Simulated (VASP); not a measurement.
# ZrF3 (Cmmm) in VASP: relaxation of cell and atoms with PBE

Aim: the relaxation of cell and atoms of ZrF3 with PBE.

All numbers are computed with VASP 6.6.1; they aren't measurements. Logs are shortened: lines on timing, memory, paths and dates and some standing lists are left out, and cuts for length are marked.

### Step 1. The cell of the first run

It takes space group Cmmm (No. 65, orthorhombic). Conventional cell: a = 2.997 Å, b = 4.128 Å, c = 8.239 Å, α = 90.00°, β = 90.00°, γ = 90.00°. Within 3.4 Å of Zr (site symmetry mmm) lie 6 Zr at 2.55 to 3.00 Å and 8 F at 2.57 to 2.93 Å. Within 3.3 Å of F (site symmetry mm2) lie 10 F at 2.53 to 3.00 Å and 4 Zr at 2.57 to 2.93 Å. Within 3.3 Å of F (site symmetry mmm) lie 14 F at 2.53 to 3.00 Å.

The cell was generated, and may not be a known phase.

### Step 2. Relaxation of cell and atoms, PBE

File INCAR:

```
SYSTEM = ZrF3
  ALGO = Normal
  EDIFF = 1E-7
  EDIFFG = -0.04
  ENCUT = 1350
  GGA = PE
  GGA_COMPAT = .False.
  IBRION = 2
  ISIF = 3
  ISMEAR = 0
  LASPH = .True.
  LCHARG = .False.
  LREAL = .False.
  LWAVE = .False.
  NELM = 120
  NELMIN = 4
  NSW = 90
  PREC = Accurate
  SIGMA = 0.1
```

File KPOINTS:

```
k-points
0
Gamma
  8 8 2
  0 0 0
```

File POSCAR:

```
ZrF3
1.0
    1.4987235400     -2.0638634800      0.0000000000
    1.4987235400      2.0638634800      0.0000000000
    0.0000000000      0.0000000000      8.2388168900
Zr F
1 3
Direct
    0.0000000000      0.0000000000      0.0000000000
    0.5000000000      0.5000000000      0.7470129700
    0.0000000000      0.0000000000      0.5000000000
    0.5000000000      0.5000000000      0.2529870300
```

Potentials or basis: VASP PAW PBE potentials, release 64 (Zr_sv, F_h).

Command:

```sh
$ cat potpaw_PBE.64/Zr_sv/POTCAR potpaw_PBE.64/F_h/POTCAR > POTCAR
$ mpirun -np 1 vasp_std > vasp.out
```

OUTCAR:

```text
SYSTEM = ZrF3
   EDIFF = 1E-7
   EDIFFG = -0.04
   ENCUT = 1350
   GGA = PE
   IBRION = 2
   ISIF = 3
   ISMEAR = 0
   LASPH = .True.
   LREAL = .False.
   NELM = 120
   NELMIN = 4
   NSW = 90
   PREC = Accurate

 ion  position               nearest neighbor table
   1  0.000  0.000  0.000-   2 2.57   4 2.57   2 2.57   4 2.57
   2  0.500  0.500  0.747-   1 2.57   1 2.57
   3  0.000  0.000  0.500-
   4  0.500  0.500  0.253-   1 2.57   1 2.57

  LATTYP: Found a base centered orthorhombic cell.
 ALAT       =     2.9974470800
 B/A-ratio  =     1.3770808457
 C/A-ratio  =     2.7486112916

  Lattice vectors:

 A1 = (   1.4987235400,  -2.0638634800,   0.0000000000)
 A2 = (   1.4987235400,   2.0638634800,   0.0000000000)
 A3 = (   0.0000000000,   0.0000000000,   8.2388168900)

Analysis of symmetry for initial positions (statically):
=====================================================================
 Subroutine PRICEL returns:
 Original cell was already a primitive cell.

 Routine SETGRP: Setting up the symmetry group for a
 base centered orthorhombic supercell.

 Subroutine GETGRP returns: Found  8 space group operations
 (whereof  8 operations were pure point group operations)
 out of a pool of  8 trial point group operations.

The static configuration has the point symmetry D_2h.

Analysis of symmetry for dynamics (positions and initial velocities):
=====================================================================
 Subroutine PRICEL returns:
 Original cell was already a primitive cell.

 Routine SETGRP: Setting up the symmetry group for a
 base centered orthorhombic supercell.

 Subroutine GETGRP returns: Found  8 space group operations
 (whereof  8 operations were pure point group operations)
 out of a pool of  8 trial point group operations.

The dynamic configuration has the point symmetry D_2h.

 Subroutine INISYM returns: Found  8 space group operations
 (whereof  8 operations are pure point group operations),
 and found     1 'primitive' translations

----------------------------------------------------------------------------------------

                                     Primitive cell

  volume of cell :      50.9680

  direct lattice vectors                    reciprocal lattice vectors
     1.498723540 -2.063863480  0.000000000     0.333617233 -0.242264086  0.000000000
     1.498723540  2.063863480  0.000000000     0.333617233  0.242264086  0.000000000
     0.000000000  0.000000000  8.238816890     0.000000000  0.000000000  0.121376651

  length of vectors
     2.550628298  2.550628298  8.238816890     0.412301280  0.412301280  0.121376651

  position of ions in fractional coordinates (direct lattice)
     0.000000000  0.000000000  0.000000000
     0.500000000  0.500000000  0.747012970
     0.000000000  0.000000000  0.500000000
     0.500000000  0.500000000  0.252987030

  ion indices of the primitive-cell ions
   primitive index   ion index
                 1           1
                 2           2
                 3           3
                 4           4

----------------------------------------------------------------------------------------

 KPOINTS: k-points

Automatic generation of k-mesh.
 Grid dimensions read from file:
 generate k-points for:    8    8    2

 Generating k-lattice:

  Cartesian coordinates                     Fractional coordinates (reciprocal lattice)
     0.041702154 -0.030283011  0.000000000     0.125000000  0.000000000  0.000000000
     0.041702154  0.030283011  0.000000000     0.000000000  0.125000000  0.000000000
     0.000000000  0.000000000  0.060688325     0.000000000  0.000000000  0.500000000

  Length of vectors
     0.051537660  0.051537660  0.060688325

  Shift w.r.t. Gamma in fractional coordinates (k-lattice)
     0.000000000  0.000000000  0.000000000

 Subroutine IBZKPT returns following result:
 ===========================================

 Found     42 irreducible k-points:

 Following reciprocal coordinates:
            Coordinates               Weight
  0.000000  0.000000  0.000000      1.000000
  0.125000  0.000000  0.000000      4.000000
  0.250000  0.000000  0.000000      4.000000
  0.375000  0.000000  0.000000      4.000000
  0.500000  0.000000  0.000000      2.000000
  0.125000  0.125000  0.000000      2.000000
[... 16 lines left out ...]
  0.125000  0.000000  0.500000      4.000000
  0.250000  0.000000  0.500000      4.000000
 [... further k-points ...]
   k-points           NKPTS =     42   k-points in BZ     NKDIM =     42   number of bands    NBANDS=     20
   number of dos      NEDOS =    301   number of ions     NIONS =      4
   total plane-waves  NPLWV = 102400
   dimension x,y,z NGX =    32 NGY =   32 NGZ =  100
   dimension x,y,z NGXF=    64 NGYF=   64 NGZF=  200
   ions per type =               1   3
   NGX,Y,Z   is equivalent  to a cutoff of  20.86, 20.86, 20.18 a.u.
   NGXF,Y,Z  is equivalent  to a cutoff of  41.71, 41.71, 40.36 a.u.
 SYSTEM =  ZrF3
   PREC   = accura    normal or accurate (medium, high low for compatibility)
   ISTART =      0    job   : 0-new  1-cont  2-samecut
   ICHARG =      2    charge: 1-file 2-atom 10-const
   ISPIN  =      1    spin polarized calculation?
   LNONCOLLINEAR =      F non collinear calculations
   LSORBIT =      F    spin-orbit coupling
   LASPH  =      T    aspherical Exc in radial PAW
   ENCUT  = 1350.0 eV  99.22 Ry    9.96 a.u.   7.64  7.64 24.68*2*pi/ulx,y,z
   NELM   =    120;   NELMIN=  4; NELMDL= -5     # of ELM steps
   EDIFF  = 0.1E-06   stopping-criterion for ELM
   LREAL  =      F    real-space projection
   EDIFFG = -.4E-01   stopping-criterion for IOM
   NSW    =     90    number of steps for IOM
   IBRION =      2    ionic relax: 0-MD 1-quasi-New 2-CG
   NFREE  =      1    steps in history (QN), initial steepest desc. (CG)
   ISIF   =      3    stress and relaxation
   ISYM   =      2    0-nonsym 1-usesym 2-fastsym
   POTIM  = 0.5000    time-step for ionic-motion
   TEBEG  =    0.0;   TEEND  =   0.0 temperature during run
   PSTRESS=    0.0 pullay stress
   NELECT =      33.0000    total number of electrons
   NUPDOWN=      -1.0000    fix difference up-down
   EMIN   =  10.00;   EMAX   =-10.00  energy-range for DOS
   EFERMI =   0.00;   METHOD = LEGACY
   ISMEAR =     0;   SIGMA  =   0.10  broadening in eV -4-tet -1-fermi 0-gaus
   EFERMI_NEDOS =   21; number of points for ismear=-14 and -15
   IALGO  =     38    algorithm
   IMIX   =      4    mixing-type and parameters
     AMIX     =   0.40;   BMIX     =  1.00
     AMIX_MAG =   1.60;   BMIX_MAG =  1.00
  volume/ion in A,a.u.               =      12.74        85.99
  Fermi-wavevector in a.u.,A,eV,Ry     =   1.416273  2.676368 27.290970  2.005830
  Thomas-Fermi vector in A             =   2.537625
   LORBIT       =      0    0 simple, 1 ext, 2 COOP (PROOUT), +10 PAW based schemes
   GGA     = PE    functional components
   LHFCALC =     F    Hartree Fock is set to
   AEXX    =    0.0000 exact exchange contribution
   IVDW    =     0    specifies the selected vdW correction
   LEPSILON=     F    determine dielectric tensor
   LRPA    =     F    only Hartree local field effects (RPA)
 conjugate gradient relaxation of ions
 non-spin polarized calculation
 Gauss-broadening in eV      SIGMA  =   0.10
  energy-cutoff  :     1350.00
  volume of cell :       50.97
 maximum number of plane-waves:      5768
   NGX = 15   NGY = 15   NGZ = 49

--------------------------------------- Ionic step        1  -------------------------------------------

 number of electron      32.9999997 magnetization

 Free energy of the ion-electron system (eV)
  ---------------------------------------------------
  ext. energy  EPLUGINS =         0.00000000
  ---------------------------------------------------
  free energy    TOTEN  =       -16.18782674 eV

  energy without entropy =      -16.16039182  energy(sigma->0) =      -16.17410928

------------------------ aborting loop because EDIFF is reached ----------------------------------------

  FORCE on cell =-STRESS in cart. coord.  units (eV):
  Direction    XX          YY          ZZ          XY          YZ          ZX
  --------------------------------------------------------------------------------------
  -------------------------------------------------------------------------------------
  Total        6.8616089     10.8859144    -15.7747725     -0.0000000      0.0000000      0.0000000
  in kB      215.6945646    342.1985418   -495.8797193     -0.0000000      0.0000000      0.0000000
  external PRESSURE =      20.6711290 kB  Pullay stress =       0.0000000 kB
[... 95 lines left out ...]
  FREE ENERGIE OF THE ION-ELECTRON SYSTEM (eV)
  ---------------------------------------------------
  free  energy   TOTEN  =       -22.8877527526 eV

  energy  without entropy=      -22.8838723875  energy(sigma->0) =      -22.88581257

 E-fermi :   4.4653     XC(G=0):  -9.5310

 val. band max:        4.4632398867   @ k =   0.3750   0.0000   0.0000
 cond. band min:       4.5273229064   @ k =   0.2500   0.1250   0.0000
 fundamental gap:      0.0640830197
 Fermi energy:         4.4653040116

 k-point     1 :       0.0000    0.0000    0.0000
  band No.  band energies     occupation
      1     -47.0533      2.00000
      2     -25.1144      2.00000
      3     -24.8467      2.00000
      4     -24.7842      2.00000
      5     -20.3902      2.00000
      6     -19.9141      2.00000
[... 541 lines left out ...]
     19       5.7337      0.00000
     20       7.2631      0.00000

 [... further k-points ...]

 E-fermi :  10.4390     XC(G=0): -12.6214

 val. band max:       10.4342041601   @ k =   0.1250   0.0000   0.5000
 cond. band min:      10.5817686831   @ k =   0.5000   0.1250   0.0000
 fundamental gap:      0.1475645229
 Fermi energy:        10.4389976220

 k-point     1 :       0.0000    0.0000    0.0000
  band No.  band energies     occupation
      1     -39.9900      2.00000
      2     -19.2114      2.00000
      3     -17.6127      2.00000
      4     -17.0982      2.00000
      5     -16.8085      2.00000
      6     -13.7637      2.00000
[... 541 lines left out ...]
     19      12.9541      0.00000
     20      15.5731      0.00000

 [... further k-points ...]

[... ionic steps 4 to 22 ...]

--------------------------------------- Ionic step       23  -------------------------------------------

 number of electron      32.9999992 magnetization

------------------------ aborting loop because EDIFF is reached ----------------------------------------
[... 71 lines left out ...]
--------------------------------------- Ionic step       25  -------------------------------------------

 number of electron      32.9999992 magnetization

 Free energy of the ion-electron system (eV)
  ---------------------------------------------------
  ext. energy  EPLUGINS =         0.00000000
  ---------------------------------------------------
  free energy    TOTEN  =       -24.94521827 eV

  energy without entropy =      -24.94020789  energy(sigma->0) =      -24.94271308

 E-fermi :   8.3232     XC(G=0): -11.6137

 val. band max:        8.3127591154   @ k =  -0.2500   0.2500   0.0000
 cond. band min:       8.3345790471   @ k =  -0.2500   0.2500   0.5000
 fundamental gap:      0.0218199317
 Fermi energy:         8.3231569038

 k-point     1 :       0.0000    0.0000    0.0000
  band No.  band energies     occupation
      1     -42.7696      2.00000
      2     -20.9941      2.00000
      3     -20.3215      2.00000
      4     -20.3214      2.00000
      5     -17.6217      2.00000
      6     -15.8287      2.00000
[... 541 lines left out ...]
     19      10.4614      0.00000
     20      11.1798      0.00000

 [... further k-points ...]
[... 5 lines left out ...]
  --------------------------------------------------------------------------------------
  -------------------------------------------------------------------------------------
  Total       -0.0776491     -0.0667512     -0.0813115      0.0000000      0.0000000      0.0000000
  in kB       -2.9768529     -2.5590585     -3.1172572      0.0000000      0.0000000      0.0000000
  external PRESSURE =      -2.8843895 kB  Pullay stress =       0.0000000 kB
[... 19 lines left out ...]
  FREE ENERGIE OF THE ION-ELECTRON SYSTEM (eV)
  ---------------------------------------------------
  free  energy   TOTEN  =       -24.9452182653 eV

  energy  without entropy=      -24.9402078919  energy(sigma->0) =      -24.94271308

 reached required accuracy - stopping structural energy minimisation
```

It took 33 min on 1 thread of AMD EPYC 9R45 (Zen 5), shared host; peak memory 0.46 GiB.

What came out:

```
Free energy                           : -24.9452 eV
Relaxed volume                        : 10.45 Å³/atom
Relaxed cell                          : a = 3.056 Å, b = 3.056 Å, c = 4.478 Å, α = 90.00°, β = 90.00°, γ = 92.41°
Space group after relaxing (to 0.1 Å) : Cmmm (No. 65)
Pressure after relaxing               : -0.3 GPa
Largest force after relaxing          : 0.011 eV/Å
Band gap on the k mesh                : zero (an odd number of electrons rules out a gap without spin polarisation)
```

Forces on the atoms (eV/Å):
```
Zr   0.000  0.000  0.000
F    0.000  0.000  0.011
F    0.000  0.000  0.000
F    0.000  0.000 -0.011
```

Final structure:
```
CELL_PARAMETERS angstrom
2.11516 -2.20598 0.00000
2.11516 2.20598 0.00000
0.00000 0.00000 4.47831
ATOMIC_POSITIONS crystal
Zr 0.00000 0.00000 0.00000
F 0.50000 0.50000 0.76593
F 0.00000 0.00000 0.50000
F 0.50000 0.50000 0.23407
```

Caveat: the k points lie up to 0.70 Å⁻¹ apart in the final cell, too coarse for converged energies and pressures of a metal; the volume moved by over 15 % at a fixed basis, so the end points are rough; an odd number of electrons without spin polarisation forces a metal; a magnetic or distorted state may lie lower.

The gap in the log of VASP goes by the Fermi energy; the results here count the filled bands.